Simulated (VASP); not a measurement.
# LiH in VASP: further runs

The runs below take LiH through single point, with PBE.

Everything below comes from runs of VASP 6.6.1. Logs are shortened: lines on timing, memory, paths and dates and some standing lists are left out, and cuts for length are marked.

## Step 1: The cell of the first run

Symmetry: R-3m, No. 166, trigonal system. The conventional cell has a = 2.807 Å, b = 2.807 Å, c = 28.560 Å, α = 90.00°, β = 90.00°, γ = 120.00°. Within 2.9 Å of Li (site symmetry -3m) lie 6 H at 2.03 Å and 8 Li at 2.45 to 2.81 Å. Li (site symmetry -3m) has 6 H at 1.99 Å within 2.6 Å. Within 2.6 Å of Li (site symmetry 3m) lie 6 H at 1.99 to 2.03 Å and 1 Li at 2.45 Å. Within 2.6 Å of H (site symmetry 3m) lie 6 Li at 1.99 Å. H (site symmetry 3m) has 6 Li at 2.03 Å and 12 H at 2.81 to 2.93 Å within 3.0 Å.

The cell was generated, and may not be a known phase.

## Step 2: Single point, PBE

INCAR

```
SYSTEM = LiH
  ALGO = Normal
  EDIFF = 1E-7
  ENCUT = 520
  GGA = PE
  ISIF = 2
  ISMEAR = 0
  LASPH = .True.
  LCHARG = .True.
  LELF = .True.
  LREAL = .False.
  LVHAR = .True.
  LWAVE = .False.
  NBANDS = 18
  NELM = 60
  PREC = Accurate
  SIGMA = 0.1
```

KPOINTS

```
k-points
0
Gamma
  6 6 6
  0 0 0
```

POSCAR

```
LiH
1.0
    1.4032999000      0.8101956000      9.5201130000
   -1.4032999000      0.8101956000      9.5201130000
    0.0000000000     -1.6203911000      9.5201130000
Li H
4 4
Direct
    0.0000000000      0.0000000000      0.0000000000
    0.5000000000      0.5000000000      0.5000000000
    0.9142480000      0.9142480000      0.9142480000
    0.0857520000      0.0857520000      0.0857520000
    0.7928420000      0.7928420000      0.7928420000
    0.2071580000      0.2071580000      0.2071580000
    0.6238280000      0.6238280000      0.6238280000
    0.3761720000      0.3761720000      0.3761720000
```

Potentials or basis: VASP PAW PBE potentials, release 64 (Li_sv, H).

Run with:

```console
$ cat potpaw_PBE.64/Li_sv/POTCAR potpaw_PBE.64/H/POTCAR > POTCAR
$ mpirun -np 1 vasp_std > vasp.out
```

OUTCAR:

```text
SYSTEM = LiH
   EDIFF = 1E-7
   ENCUT = 520
   GGA = PE
   ISIF = 2
   ISMEAR = 0
   LASPH = .True.
   LREAL = .False.
   NELM = 60
   PREC = Accurate

 ion  position               nearest neighbor table
   1  0.000  0.000  0.000-   3 2.45   4 2.45
   2  0.500  0.500  0.500-
   3  0.914  0.914  0.914-   1 2.45
   4  0.086  0.086  0.086-   1 2.45
   5  0.793  0.793  0.793-
   6  0.207  0.207  0.207-
   7  0.624  0.624  0.624-
   8  0.376  0.376  0.376-

  LATTYP: Found a trigonal (rhomboedric) cell.
 ALAT       =     9.6570295149
 COS(alpha) =     0.9577677850

  Lattice vectors:

 A1 = (   1.4032999000,   0.8101956000,   9.5201130000)
 A2 = (  -1.4032999000,   0.8101956000,   9.5201130000)
 A3 = (   0.0000000000,  -1.6203911000,   9.5201130000)

Analysis of symmetry for initial positions (statically):
=====================================================================
 Subroutine PRICEL returns:
 Original cell was already a primitive cell.

 Routine SETGRP: Setting up the symmetry group for a
 trigonal (rhombohedral) supercell.

 Subroutine GETGRP returns: Found 12 space group operations
 (whereof 12 operations were pure point group operations)
 out of a pool of 12 trial point group operations.

The static configuration has the point symmetry D_3d.

Analysis of symmetry for dynamics (positions and initial velocities):
=====================================================================
 Subroutine PRICEL returns:
 Original cell was already a primitive cell.

 Routine SETGRP: Setting up the symmetry group for a
 trigonal (rhombohedral) supercell.

 Subroutine GETGRP returns: Found 12 space group operations
 (whereof 12 operations were pure point group operations)
 out of a pool of 12 trial point group operations.

The dynamic configuration has the point symmetry D_3d.

 Subroutine INISYM returns: Found 12 space group operations
 (whereof 12 operations are pure point group operations),
 and found     1 'primitive' translations

----------------------------------------------------------------------------------------

                                     Primitive cell

  volume of cell :      64.9432

  direct lattice vectors                    reciprocal lattice vectors
     1.403299900  0.810195600  9.520113000     0.356303025  0.205711650  0.035013589
    -1.403299900  0.810195600  9.520113000    -0.356303025  0.205711650  0.035013589
     0.000000000 -1.620391100  9.520113000     0.000000000 -0.411423300  0.035013591

  length of vectors
     9.657029515  9.657029515  9.657029504     0.412910499  0.412910499  0.412910502

  position of ions in fractional coordinates (direct lattice)
     0.000000000  0.000000000  0.000000000
     0.500000000  0.500000000  0.500000000
     0.914248000  0.914248000  0.914248000
     0.085752000  0.085752000  0.085752000
     0.792842000  0.792842000  0.792842000
     0.207158000  0.207158000  0.207158000
     0.623828000  0.623828000  0.623828000
     0.376172000  0.376172000  0.376172000

  ion indices of the primitive-cell ions
   primitive index   ion index
                 1           1
                 2           2
                 3           3
                 4           4
                 5           5
                 6           6
                 7           7
                 8           8

----------------------------------------------------------------------------------------

 KPOINTS: k-points

Automatic generation of k-mesh.
 Grid dimensions read from file:
 generate k-points for:    6    6    6

 Generating k-lattice:

  Cartesian coordinates                     Fractional coordinates (reciprocal lattice)
     0.059383838  0.034285275  0.005835598     0.166666667  0.000000000  0.000000000
    -0.059383838  0.034285275  0.005835598     0.000000000  0.166666667  0.000000000
     0.000000000 -0.068570550  0.005835599     0.000000000  0.000000000  0.166666667

  Length of vectors
     0.068818417  0.068818417  0.068818417

  Shift w.r.t. Gamma in fractional coordinates (k-lattice)
     0.000000000  0.000000000  0.000000000

 Subroutine IBZKPT returns following result:
 ===========================================

 Found     32 irreducible k-points:

 Following reciprocal coordinates:
            Coordinates               Weight
  0.000000  0.000000  0.000000      1.000000
  0.166667  0.000000  0.000000      6.000000
  0.333333  0.000000  0.000000      6.000000
  0.500000 -0.000000 -0.000000      3.000000
  0.166667  0.166667  0.000000      6.000000
  0.333333  0.166667  0.000000     12.000000
[... 16 lines left out ...]
  0.500000  0.500000  0.166667      6.000000
 -0.333333  0.500000  0.166667     12.000000
 [... further k-points ...]
   k-points           NKPTS =     32   k-points in BZ     NKDIM =     32   number of bands    NBANDS=     18
   number of dos      NEDOS =    301   number of ions     NIONS =      8
   total plane-waves  NPLWV = 373248
   dimension x,y,z NGX =    72 NGY =   72 NGZ =   72
   dimension x,y,z NGXF=   144 NGYF=  144 NGZF=  144
   ions per type =               4   4
   NGX,Y,Z   is equivalent  to a cutoff of  12.39, 12.39, 12.39 a.u.
   NGXF,Y,Z  is equivalent  to a cutoff of  24.79, 24.79, 24.79 a.u.
 SYSTEM =  LiH
   PREC   = accura    normal or accurate (medium, high low for compatibility)
   ISTART =      0    job   : 0-new  1-cont  2-samecut
   ICHARG =      2    charge: 1-file 2-atom 10-const
   ISPIN  =      1    spin polarized calculation?
   LNONCOLLINEAR =      F non collinear calculations
   LSORBIT =      F    spin-orbit coupling
   LASPH  =      T    aspherical Exc in radial PAW
   ENCUT  =  520.0 eV  38.22 Ry    6.18 a.u.  17.96 17.96 17.96*2*pi/ulx,y,z
   NELM   =     60;   NELMIN=  2; NELMDL= -5     # of ELM steps
   EDIFF  = 0.1E-06   stopping-criterion for ELM
   LREAL  =      F    real-space projection
   EDIFFG = 0.1E-05   stopping-criterion for IOM
   NSW    =      0    number of steps for IOM
   IBRION =     -1    ionic relax: 0-MD 1-quasi-New 2-CG
   NFREE  =      0    steps in history (QN), initial steepest desc. (CG)
   ISIF   =      2    stress and relaxation
   ISYM   =      2    0-nonsym 1-usesym 2-fastsym
   POTIM  = 0.5000    time-step for ionic-motion
   TEBEG  =    0.0;   TEEND  =   0.0 temperature during run
   PSTRESS=    0.0 pullay stress
   NELECT =      16.0000    total number of electrons
   NUPDOWN=      -1.0000    fix difference up-down
   EMIN   =  10.00;   EMAX   =-10.00  energy-range for DOS
   EFERMI =   0.00;   METHOD = LEGACY
   ISMEAR =     0;   SIGMA  =   0.10  broadening in eV -4-tet -1-fermi 0-gaus
   EFERMI_NEDOS =   21; number of points for ismear=-14 and -15
   IALGO  =     38    algorithm
   IMIX   =      4    mixing-type and parameters
     AMIX     =   0.40;   BMIX     =  1.00
     AMIX_MAG =   1.60;   BMIX_MAG =  1.00
  volume/ion in A,a.u.               =       8.12        54.78
  Fermi-wavevector in a.u.,A,eV,Ry     =   1.026290  1.939408 14.330635  1.053272
  Thomas-Fermi vector in A             =   2.160175
   LORBIT       =      0    0 simple, 1 ext, 2 COOP (PROOUT), +10 PAW based schemes
   GGA     = PE    functional components
   LHFCALC =     F    Hartree Fock is set to
   AEXX    =    0.0000 exact exchange contribution
   IVDW    =     0    specifies the selected vdW correction
   LEPSILON=     F    determine dielectric tensor
   LRPA    =     F    only Hartree local field effects (RPA)
 non-spin polarized calculation
 Gauss-broadening in eV      SIGMA  =   0.10
  energy-cutoff  :      520.00
  volume of cell :       64.94
 maximum number of plane-waves:      1766
   NGX = 35   NGY = 35   NGZ = 35

 number of electron      15.9999981 magnetization

 Free energy of the ion-electron system (eV)
  ---------------------------------------------------
  ext. energy  EPLUGINS =         0.00000000
  ---------------------------------------------------
  free energy    TOTEN  =       -24.29276266 eV

  energy without entropy =      -24.29276266  energy(sigma->0) =      -24.29276266

 E-fermi :   0.4541     XC(G=0):  -8.4802

 val. band max:        0.0033683147   @ k =   0.5000   0.5000  -0.0000
 cond. band min:       3.6228094878   @ k =   0.5000  -0.0000  -0.0000
 fundamental gap:      3.6194411731
 Fermi energy:         0.4540825311

 k-point     1 :       0.0000    0.0000    0.0000
  band No.  band energies     occupation
      1     -44.3617      2.00000
      2     -44.3039      2.00000
      3     -44.3004      2.00000
      4     -44.2493      2.00000
      5      -5.3593      2.00000
      6      -4.3560      2.00000
[... 10 lines left out ...]
     17      16.3437      0.00000
     18      17.2161      0.00000

 k-point     2 :       0.1667    0.0000    0.0000
  band No.  band energies     occupation
      1     -44.3531      2.00000
      2     -44.2959      2.00000
      3     -44.2910      2.00000
      4     -44.2422      2.00000
      5      -4.9092      2.00000
      6      -3.9756      2.00000
[... 10 lines left out ...]
     17      14.4714      0.00000
     18      15.4825      0.00000

 k-point     3 :       0.3333    0.0000    0.0000
  band No.  band energies     occupation
      1     -44.3360      2.00000
      2     -44.2796      2.00000
      3     -44.2724      2.00000
      4     -44.2281      2.00000
      5      -3.6344      2.00000
      6      -2.8658      2.00000
[... 412 lines left out ...]
 k-point    23 :       0.5000    0.5000    0.1667
  band No.  band energies     occupation
      1     -44.3360      2.00000
      2     -44.2806      2.00000
      3     -44.2714      2.00000
      4     -44.2282      2.00000
      5      -3.5560      2.00000
      6      -3.1179      2.00000
[... 10 lines left out ...]
     17      13.3288      0.00000
     18      13.6588      0.00000

 k-point    24 :      -0.3333    0.5000    0.1667
  band No.  band energies     occupation
      1     -44.3275      2.00000
      2     -44.2713      2.00000
      3     -44.2632      2.00000
      4     -44.2211      2.00000
      5      -2.4519      2.00000
      6      -2.0585      2.00000
[... 10 lines left out ...]
     17      10.8793      0.00000
     18      11.8028      0.00000

 [... further k-points ...]

------------------------ aborting loop because EDIFF is reached ----------------------------------------

  FORCE on cell =-STRESS in cart. coord.  units (eV):
  Direction    XX          YY          ZZ          XY          YZ          ZX
  --------------------------------------------------------------------------------------
  -------------------------------------------------------------------------------------
  Total       -0.0955827     -0.0955827     -0.0698976      0.0000000     -0.0000000      0.0000000
  in kB       -2.3580678     -2.3580677     -1.7244037      0.0000000     -0.0000000      0.0000000
  external PRESSURE =      -2.1468464 kB  Pullay stress =       0.0000000 kB

 VOLUME and BASIS-vectors are now :
 -----------------------------------------------------------------------------
  energy-cutoff  :      520.00
  volume of cell :       64.94
      direct lattice vectors                 reciprocal lattice vectors
     1.403299900  0.810195600  9.520113000     0.356303025  0.205711650  0.035013589
    -1.403299900  0.810195600  9.520113000    -0.356303025  0.205711650  0.035013589
     0.000000000 -1.620391100  9.520113000     0.000000000 -0.411423300  0.035013591

 POSITION                                       TOTAL-FORCE (eV/Angst)
 -----------------------------------------------------------------------------------
      0.00000      0.00000      0.00000        -0.000000     -0.000000     -0.000000
      0.00000      0.00000     14.28017        -0.000000     -0.000000      0.000000
      0.00000      0.00000     26.11123        -0.000000     -0.000000     -0.001819
      0.00000      0.00000      2.44911        -0.000000      0.000000      0.001819
      0.00000      0.00000     22.64384        -0.000000      0.000000      0.000376
      0.00000      0.00000      5.91650        -0.000000     -0.000000     -0.000376
      0.00000      0.00000     17.81674        -0.000000     -0.000000     -0.000233
      0.00000      0.00000     10.74360         0.000000      0.000000      0.000233
 -----------------------------------------------------------------------------------
    total drift:                                0.000000      0.000000     -0.000000

  FREE ENERGIE OF THE ION-ELECTRON SYSTEM (eV)
  ---------------------------------------------------
  free  energy   TOTEN  =       -24.2927626572 eV

  energy  without entropy=      -24.2927626572  energy(sigma->0) =      -24.29276266
```

Run time: 12 min. Hardware: 1 thread of Oxide Virtual Turin-like, shared host; peak memory 0.66 GiB.

Results:

| Quantity | Value |
| --- | --- |
| Free energy | -24.2928 eV |
| Band gap on the k mesh | 3.62 eV (least direct gap 3.70 eV) |

Caveat: the k points lie up to 0.43 Å⁻¹ apart; the cutoff is under 1.25 times the usual one of these potentials, so pressure, stress and relaxed cells hold a basis-set (Pulay) error. A k mesh can miss the band edges.

(Continued in part 2 of 2.)
